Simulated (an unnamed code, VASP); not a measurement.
# One calculation of MoSeS, two programs

```
CELL_PARAMETERS angstrom
3.25123 0.00000 0.00000
-1.62561 2.81564 0.00000
0.00000 0.00000 26.46375
ATOMIC_POSITIONS crystal
Mo 0.00000 0.00000 0.50332
Se 0.33333 0.66667 0.43894
S 0.33333 0.66667 0.56106
```

Alike in both runs: task single point; functional PBE; k mesh 9 × 9 × 1; occupations gaussian, width 0.02 eV; no spin polarisation.

|  | VASP | unnamed code |
| --- | --- | --- |
| version | VASP 6.6.1 | unnamed code |
| potentials or method | VASP PAW PBE potentials, release 64 (Mo_sv, Se, S), cutoff 400 eV | plane-wave PAW, scalar-relativistic |
| valence electrons in the cell | 26 | 36 |

|  | VASP | unnamed code | unnamed code less VASP |
| --- | --- | --- | --- |
| gap on the k mesh at the Fermi level (eV) | 1.56 | 1.56 | -0.007 |
| rms of the force components (eV/Å) | 0.019 | 0.000 | -0.0194 |

Atom by atom the forces differ by 0.019 eV/Å (rms over components). The functional is the same, so the differences come from potentials, cutoffs and numerics. VASP's potentials hold 26 valence electrons a cell and the unnamed code's 36, so a difference there can come from the potentials and not from the codes. The unnamed code's warnings: slab cell height set.

Time and hardware:

- unnamed code: 1.3 s of wall time on 8 threads of an AMD EPYC 9R45 (Zen 5), started by `dft run input.yaml --threads 8 --pin off --max-ram 22528MiB --backend cpu --events-out ev --progress --plain --runs-dir out`.

Each run was timed once on a host shared with other jobs, which can slow it. A time includes anything else that the run computed. The unnamed code was a development build. These times show the scale of the cost.
